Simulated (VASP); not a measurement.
# Pr2SbSe2 (P4/mmm) in VASP: relaxation of cell and atoms with PBE

Aim: the relaxation of cell and atoms of Pr2SbSe2 with PBE.

Program: VASP 6.6.1. These are calculated values, not measurements. Logs are shortened: lines on timing, memory, paths and dates and some standing lists are left out, and cuts for length are marked.

## 1. The cell of the first run

It takes space group P4/mmm (No. 123, tetragonal). Conventional cell: a = 3.773 Å, b = 3.773 Å, c = 12.387 Å, α = 90.00°, β = 90.00°, γ = 90.00°. Pr (site symmetry 4mm) has 4 Se at 2.97 Å and 4 Sb at 3.64 Å and 4 Pr at 3.77 Å within 3.9 Å. Within 4.8 Å of Sb (site symmetry 4/mmm) lie 8 Pr at 3.64 Å and 2 Se at 3.77 Å and 4 Sb at 3.77 Å. Within 3.9 Å of Se (site symmetry 4mm) lie 4 Pr at 2.97 Å and 1 Sb at 3.77 Å and 4 Se at 3.77 Å.

The cell was generated, and may not be a known phase.

## 2. Relaxation of cell and atoms, PBE

Contents of INCAR:

```
SYSTEM = Pr2SbSe2
ALGO = Normal
EDIFF = 1E-7
EDIFFG = -0.01
ENCUT = 500
GGA = PE
GGA_COMPAT = .FALSE.
IBRION = 2
ISIF = 3
ISMEAR = 0
LASPH = .TRUE.
LCHARG = .FALSE.
LMAXMIX = 6
LREAL = .FALSE.
LWAVE = .FALSE.
NELM = 200
NELMIN = 4
NSW = 100
PREC = Accurate
SIGMA = 0.1
```

Contents of KPOINTS:

```
k-points
0
G
  10 10 4
  0 0 0
```

Contents of POSCAR:

```
Pr2SbSe2
1.0
    3.7734855465      0.0000000000      0.0000000000
    0.0000000000      3.7734855465      0.0000000000
    0.0000000000      0.0000000000     12.3867463840
Pr Sb Se
2 1 2
Direct
    0.5000000000      0.5000000000      0.8004937864
    0.5000000000      0.5000000000      0.1995062136
    0.0000000000      0.0000000000      0.0000000000
    0.0000000000      0.0000000000      0.3041382952
    0.0000000000      0.0000000000      0.6958617048
```

Potentials or basis: VASP PAW PBE potentials, release 64 (Pr_3, Sb, Se), 4f in core.

On the command line:

```
> cat potpaw_PBE.64/Pr_3/POTCAR potpaw_PBE.64/Sb/POTCAR potpaw_PBE.64/Se/POTCAR > POTCAR
> mpirun -np 1 vasp_std > vasp.out
```

OUTCAR:

```text
SYSTEM = Pr2SbSe2
   EDIFF = 1E-7
   EDIFFG = -0.01
   ENCUT = 500
   GGA = PE
   IBRION = 2
   ISIF = 3
   ISMEAR = 0
   LASPH = .TRUE.
   LREAL = .FALSE.
   NELM = 200
   NELMIN = 4
   NSW = 100
   PREC = Accurate

 ion  position               nearest neighbor table
   1  0.500  0.500  0.800-   5 2.97   5 2.97   5 2.97   5 2.97   3 3.64   3 3.64   3 3.64   3 3.64

   2  0.500  0.500  0.200-   4 2.97   4 2.97   4 2.97   4 2.97   3 3.64   3 3.64   3 3.64   3 3.64

   3  0.000  0.000  0.000-   1 3.64   2 3.64   1 3.64   2 3.64   1 3.64   2 3.64   1 3.64   2 3.64

   4  0.000  0.000  0.304-   2 2.97   2 2.97   2 2.97   2 2.97
   5  0.000  0.000  0.696-   1 2.97   1 2.97   1 2.97   1 2.97

  LATTYP: Found a simple tetragonal cell.
 ALAT       =     3.7734855465
 C/A-ratio  =     3.2825742225

  Lattice vectors:

 A1 = (   3.7734855465,   0.0000000000,   0.0000000000)
 A2 = (   0.0000000000,   3.7734855465,   0.0000000000)
 A3 = (   0.0000000000,   0.0000000000,  12.3867463840)

Analysis of symmetry for initial positions (statically):
=====================================================================
 Subroutine PRICEL returns:
 Original cell was already a primitive cell.

 Routine SETGRP: Setting up the symmetry group for a
 simple tetragonal supercell.

 Subroutine GETGRP returns: Found 16 space group operations
 (whereof 16 operations were pure point group operations)
 out of a pool of 16 trial point group operations.

The static configuration has the point symmetry D_4h.

Analysis of symmetry for dynamics (positions and initial velocities):
=====================================================================
 Subroutine PRICEL returns:
 Original cell was already a primitive cell.

 Routine SETGRP: Setting up the symmetry group for a
 simple tetragonal supercell.

 Subroutine GETGRP returns: Found 16 space group operations
 (whereof 16 operations were pure point group operations)
 out of a pool of 16 trial point group operations.

The dynamic configuration has the point symmetry D_4h.

 Subroutine INISYM returns: Found 16 space group operations
 (whereof 16 operations are pure point group operations),
 and found     1 'primitive' translations

----------------------------------------------------------------------------------------

                                     Primitive cell

  volume of cell :     176.3773

  direct lattice vectors                    reciprocal lattice vectors
     3.773485546  0.000000000  0.000000000     0.265006978  0.000000000  0.000000000
[... 103 lines left out ...]
   NELECT =      39.0000    total number of electrons
   NUPDOWN=      -1.0000    fix difference up-down
   EMIN   =  10.00;   EMAX   =-10.00  energy-range for DOS
   EFERMI =   0.00;   METHOD = LEGACY
   ISMEAR =     0;   SIGMA  =   0.10  broadening in eV -4-tet -1-fermi 0-gaus
   EFERMI_NEDOS =   21; number of points for ismear=-14 and -15
   IALGO  =     38    algorithm
   IMIX   =      4    mixing-type and parameters
     AMIX     =   0.40;   BMIX     =  1.00
     AMIX_MAG =   1.60;   BMIX_MAG =  1.00
  volume/ion in A,a.u.               =      35.28       238.05
  Fermi-wavevector in a.u.,A,eV,Ry     =   0.989955  1.870744 13.333860  0.980011
  Thomas-Fermi vector in A             =   2.121591
   LORBIT       =      0    0 simple, 1 ext, 2 COOP (PROOUT), +10 PAW based schemes
   GGA     = PE    functional components
   LHFCALC =     F    Hartree Fock is set to
   AEXX    =    0.0000 exact exchange contribution
   IVDW    =     0    specifies the selected vdW correction
   LEPSILON=     F    determine dielectric tensor
   LRPA    =     F    only Hartree local field effects (RPA)
 conjugate gradient relaxation of ions
 non-spin polarized calculation
 Gauss-broadening in eV      SIGMA  =   0.10
  energy-cutoff  :      500.00
  volume of cell :      176.38
 maximum number of plane-waves:      4509
 NGX is ok and might be reduce to    28
   NGX = 13   NGY = 13   NGZ = 45

--------------------------------------- Ionic step        1  -------------------------------------------

 number of electron      38.9999999 magnetization

 Free energy of the ion-electron system (eV)
  ---------------------------------------------------
  ext. energy  EPLUGINS =         0.00000000
  ---------------------------------------------------
  free energy    TOTEN  =       -27.08717748 eV

  energy without entropy =      -27.07794349  energy(sigma->0) =      -27.08256048

------------------------ aborting loop because EDIFF is reached ----------------------------------------

  FORCE on cell =-STRESS in cart. coord.  units (eV):
  Direction    XX          YY          ZZ          XY          YZ          ZX
  --------------------------------------------------------------------------------------
  -------------------------------------------------------------------------------------
  Total        0.1314634      0.1314634      0.0915132      0.0000000      0.0000000      0.0000000
  in kB        1.1941884      1.1941884      0.8312884      0.0000000      0.0000000      0.0000000
  external PRESSURE =       1.0732217 kB  Pullay stress =       0.0000000 kB
[... 65 lines left out ...]
--------------------------------------- Ionic step        3  -------------------------------------------

 number of electron      38.9999999 magnetization

 Free energy of the ion-electron system (eV)
  ---------------------------------------------------
  ext. energy  EPLUGINS =         0.00000000
  ---------------------------------------------------
  free energy    TOTEN  =       -27.08730849 eV

  energy without entropy =      -27.07806673  energy(sigma->0) =      -27.08268761

 E-fermi :   2.6926     XC(G=0):  -8.4005

 val. band max:        2.5748668625   @ k =   0.5000   0.3000   0.0000
 cond. band min:       2.7036377699   @ k =   0.4000   0.4000   0.5000
 fundamental gap:      0.1287709075
 Fermi energy:         2.6925800431

 k-point     1 :       0.0000    0.0000    0.0000
  band No.  band energies     occupation
      1     -33.9157      2.00000
      2     -33.9151      2.00000
      3     -16.0338      2.00000
      4     -16.0038      2.00000
      5     -15.6338      2.00000
      6     -15.6338      2.00000
[... 613 lines left out ...]
     22       3.4905      0.00000
     23       5.3027      0.00000

 [... further k-points ...]

------------------------ aborting loop because EDIFF is reached ----------------------------------------

  FORCE on cell =-STRESS in cart. coord.  units (eV):
  Direction    XX          YY          ZZ          XY          YZ          ZX
  --------------------------------------------------------------------------------------
  -------------------------------------------------------------------------------------
  Total        0.0005806      0.0005806      0.0096795      0.0000000      0.0000000     -0.0000000
  in kB        0.0052636      0.0052636      0.0877538      0.0000000      0.0000000     -0.0000000
  external PRESSURE =       0.0327603 kB  Pullay stress =       0.0000000 kB
[... 20 lines left out ...]
  FREE ENERGIE OF THE ION-ELECTRON SYSTEM (eV)
  ---------------------------------------------------
  free  energy   TOTEN  =       -27.0873084896 eV

  energy  without entropy=      -27.0780667307  energy(sigma->0) =      -27.08268761

 reached required accuracy - stopping structural energy minimisation
```

OSZICAR:

```text
N       E                     dE             d eps       ncg     rms          rms(c)
DAV:   1     0.304061337402E+03    0.30406E+03   -0.16386E+04  2898   0.138E+03
DAV:   2    -0.162303054473E+01   -0.30568E+03   -0.30261E+03  3441   0.320E+02
DAV:   3    -0.263464972709E+02   -0.24723E+02   -0.24462E+02  4666   0.801E+01
[... 29 lines left out ...]
DAV:   4    -0.270872974519E+02   -0.85978E-05   -0.60524E-05  4823   0.287E-02    0.101E-02
DAV:   5    -0.270873044716E+02   -0.70197E-05   -0.63810E-06  4793   0.114E-02    0.565E-03
DAV:   6    -0.270873082610E+02   -0.37893E-05   -0.24709E-06  4928   0.775E-03    0.156E-03
DAV:   7    -0.270873084725E+02   -0.21150E-06   -0.52829E-07  4043   0.370E-03    0.784E-04
DAV:   8    -0.270873084896E+02   -0.17108E-07   -0.46092E-08  2065   0.109E-03
   3 F= -.27087308E+02 E0= -.27082688E+02  d E =-.131014E-03
```

Run time: 4.9 min. Hardware: 1 thread of Intel Xeon 6975P-C (Granite Rapids), shared host; peak memory 0.44 GiB.

Results:

```yaml
Free_energy: -27.0873 eV
Relaxed_volume: 35.35 Å³/atom
Relaxed_cell: a = 3.776 Å, b = 3.776 Å, c = 12.393 Å, α = 90.00°, β = 90.00°, γ = 90.00°
Space_group_after_relaxing_to_0.1_Å: P4/mmm (No. 123)
Energy_gained_by_relaxing: 0.0 meV/atom
Ionic_steps: 3
Pressure_after_relaxing: 0.0 GPa
Band_gap_on_the_k_mesh: zero (an odd number of electrons rules out a gap without spin polarisation)
```

The path:
```csv
step,energy change (eV),largest force (eV/Å),pressure (GPa),volume (Å³)
1,0.0000,0.0185,0.11,176.38
2,-0.0001,0.0122,-0.07,176.98
3,-0.0001,0.0011,0.00,176.73
```

Final structure:
```xyz
5
Lattice="3.7762 0.0000 0.0000 0.0000 3.7762 0.0000 0.0000 0.0000 12.3930" Properties=species:S:1:pos:R:3 pbc="T T T"
Pr    1.8881    1.8881    9.9208
Pr    1.8881    1.8881    2.4722
Sb    0.0000    0.0000    0.0000
Se    0.0000    0.0000    3.7697
Se    0.0000    3.7762    8.6233
```

Caveat: spin-orbit coupling is left out, which moves the levels of the heavy elements; this functional lacks dispersion, which binds layers or chains, so the pressure and a relaxed spacing across them are unreliable; the 4f electrons are frozen in the core, so they carry no moment and show no levels; the run has no spin polarisation.

The gap in the log of VASP goes by the Fermi energy; the results here count the filled bands.